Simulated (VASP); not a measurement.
Set up this calculation in VASP 6.6.1, as the native input.

| Quantity | Value |
| --- | --- |
| Task | relaxation of cell and atoms |
| Functional | PBE |
| Potentials or basis | VASP PAW PBE potentials, release 64 (Al) |
| Cutoff | 500 eV |
| k mesh | 16 × 16 × 16 |
| Occupations | fermi-dirac, width 0.08 eV |
| Spin | no spin polarisation |
| Dipole correction | no |
| Further INCAR settings | ALGO = Normal; EDIFF = 1e-07; IBRION = 2; EDIFFG = -0.005; NSW = 60; ISIF = 3 |

The structure of Al lies in POSCAR:

```
Al
1.0
    2.6111317591      0.0000000000      0.0000000000
    0.0000000000      2.6111317591      0.0000000000
    0.0000000000      0.0000000000      2.6111317591
Al
1
Direct
    0.0000000000      0.0000000000      0.0000000000
```

This isn't the form of Al at room conditions, which is fcc.

These files were run (other wordings do the same):

INCAR

```
PREC = Accurate ; ENCUT = 500
EDIFF = 1E-7 ; ISMEAR = -1
SIGMA = 0.08 ; LREAL = F
LASPH = T ; NELM = 120
ALGO = Normal ; ISIF = 3
LWAVE = F ; LCHARG = F
GGA = PE ; IBRION = 2
NSW = 60 ; EDIFFG = -0.005
GGA_COMPAT = F ; NELMIN = 4
```

KPOINTS

```
regular mesh
0
Gamma
  16 16 16
```

Potentials or basis: VASP PAW PBE potentials, release 64 (Al).

The run is started by

```bash
$ cat potpaw_PBE.64/Al/POTCAR > POTCAR
$ mpirun -np 1 vasp_std > vasp.out
```

It gave:

```yaml
Relaxed_volume: 20.17 Å³/atom
Relaxed_cell: a = 2.722 Å, b = 2.722 Å, c = 2.722 Å, α = 90.00°, β = 90.00°, γ = 90.00°
Space_group_after_relaxing_to_0.1_Å: Pm-3m (No. 221)
Energy_gained_by_relaxing: 61.3 meV/atom
Ionic_steps: 5
Pressure_after_relaxing: 0.0 GPa
Band_gap_on_the_k_mesh: zero (an odd number of electrons rules out a gap without spin polarisation)
```

It took 35 s on 1 thread of Intel Xeon 8481C (shared host), peak memory 0.13 GiB.
